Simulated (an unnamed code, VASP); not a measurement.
# CsGaC3N3 in VASP and in the unnamed code

File INCAR:

```
SYSTEM = CsGaC3N3
PREC     = Accurate       ! precision mode
ENCUT    = 520            ! plane-wave cutoff, eV
EDIFF    = 1E-6           ! SCF threshold, eV
ISMEAR   = 0              ! smearing method
SIGMA    = 0.1            ! smearing width, eV
LREAL    = Auto         
LASPH    = .TRUE.         ! aspherical terms in the spheres
NELM     = 60             ! most SCF steps
ALGO     = Normal         ! electronic algorithm
ISIF     = 2              ! what is computed and relaxed
LWAVE    = .FALSE.        ! write WAVECAR
LCHARG   = .TRUE.         ! write CHGCAR
GGA      = PE             ! functional
LELF     = .TRUE.         ! ELF
LVHAR    = .TRUE.       
NBANDS   = 63             ! bands
```

The input KPOINTS:

```
regular mesh
0
G
  4 4 4
  0 0 0
```

File POSCAR:

```
CsGaC3N3
1.0
    0.0000000000      5.0510000000      5.0510000000
    5.0510000000      0.0000000000      5.0510000000
    5.0510000000      5.0510000000      0.0000000000
Cs Ga C N
2 2 6 6
Direct
    0.2500000000      0.2500000000      0.2500000000
    0.7500000000      0.7500000000      0.7500000000
    0.0000000000      0.0000000000      0.0000000000
    0.5000000000      0.5000000000      0.5000000000
    0.8123143900      0.1876856100      0.1876856100
    0.1876856100      0.8123143900      0.1876856100
    0.1876856100      0.1876856100      0.8123143900
    0.1876856100      0.8123143900      0.8123143900
    0.8123143900      0.1876856100      0.8123143900
    0.8123143900      0.8123143900      0.1876856100
    0.6964957400      0.3035042600      0.3035042600
    0.3035042600      0.6964957400      0.3035042600
    0.3035042600      0.3035042600      0.6964957400
    0.3035042600      0.6964957400      0.6964957400
    0.6964957400      0.3035042600      0.6964957400
    0.6964957400      0.6964957400      0.3035042600
```

Input for the unnamed code:

```yaml
crystal:
  lattice:
    - [0.0, 5.051, 5.051]
    - [5.051, 0.0, 5.051]
    - [5.051, 5.051, 0.0]
  atoms:
    - { symbol: Cs, position: [0.25, 0.25, 0.25] }
    - { symbol: Cs, position: [0.75, 0.75, 0.75] }
    - { symbol: Ga, position: [0.0, 0.0, 0.0] }
    - { symbol: Ga, position: [0.5, 0.5, 0.5] }
    - { symbol: C, position: [0.81231439, 0.18768561, 0.18768561] }
    - { symbol: C, position: [0.18768561, 0.81231439, 0.18768561] }
    - { symbol: C, position: [0.18768561, 0.18768561, 0.81231439] }
    - { symbol: C, position: [0.18768561, 0.81231439, 0.81231439] }
    - { symbol: C, position: [0.81231439, 0.18768561, 0.81231439] }
    - { symbol: C, position: [0.81231439, 0.81231439, 0.18768561] }
    - { symbol: "N", position: [0.69649574, 0.30350426, 0.30350426] }
    - { symbol: "N", position: [0.30350426, 0.69649574, 0.30350426] }
    - { symbol: "N", position: [0.30350426, 0.30350426, 0.69649574] }
    - { symbol: "N", position: [0.30350426, 0.69649574, 0.69649574] }
    - { symbol: "N", position: [0.69649574, 0.30350426, 0.69649574] }
    - { symbol: "N", position: [0.69649574, 0.69649574, 0.30350426] }
basis:
  ecutwfc: 420
kpoints:
  mp_grid: { grid: [4, 4, 4] }
hamiltonian:
  xc: pbe
scf:
  occupations: { method: gaussian, width: 0.1 }
  lower_state_search: "off"
output:
  forces: true
  stress: true
  eigenvalues: true
```

Alike in both runs: task single point; functional PBE; k mesh 4 × 4 × 4; occupations gaussian, width 0.1 eV; no spin polarisation.

|  | VASP | unnamed code |
| --- | --- | --- |
| version | VASP 6.6.1 | unnamed code |
| potentials or method | VASP PAW PBE potentials, release 64 (Cs_sv, Ga_d, C, N) | scalar-relativistic, plane waves, PAW |
| plane-wave cutoff (eV) | 520 | 420 |
| valence electrons in the cell | 98 | 98 |

|  | VASP | unnamed code | unnamed code less VASP |
| --- | --- | --- | --- |
| gap on the k mesh at the Fermi level (eV) | none | none | - |
| pressure (GPa) | 15.0 | 14.6 | -0.40 |
| rms of the force components (eV/Å) | 0.818 | 0.793 | -0.0254 |

Atom by atom the forces differ by 0.202 eV/Å (rms over components). A gap of «none» marks a metal or a gap that the smearing closes.

Neither program's run includes spin-orbit coupling.

Run times:

|  | VASP | unnamed code |
| --- | --- | --- |
| wall time | not given | 5.2 s |
| run on | 1 core | 1 thread |
| processor | Intel Xeon Platinum 8488C (Sapphire Rapids) | Intel Xeon 6975P-C (Granite Rapids) |
| launch command | `mpirun -np 1 vasp_std > vasp.out` | `dft run input.yaml --threads 1 --pin off --max-ram 2560MiB --backend cpu --events-out ev --progress --plain --runs-dir out` |

Each time is that of a single run on a shared host, so it is rough. A time includes anything else that the run computed. The unnamed code was a development build. These times show the scale of the cost.
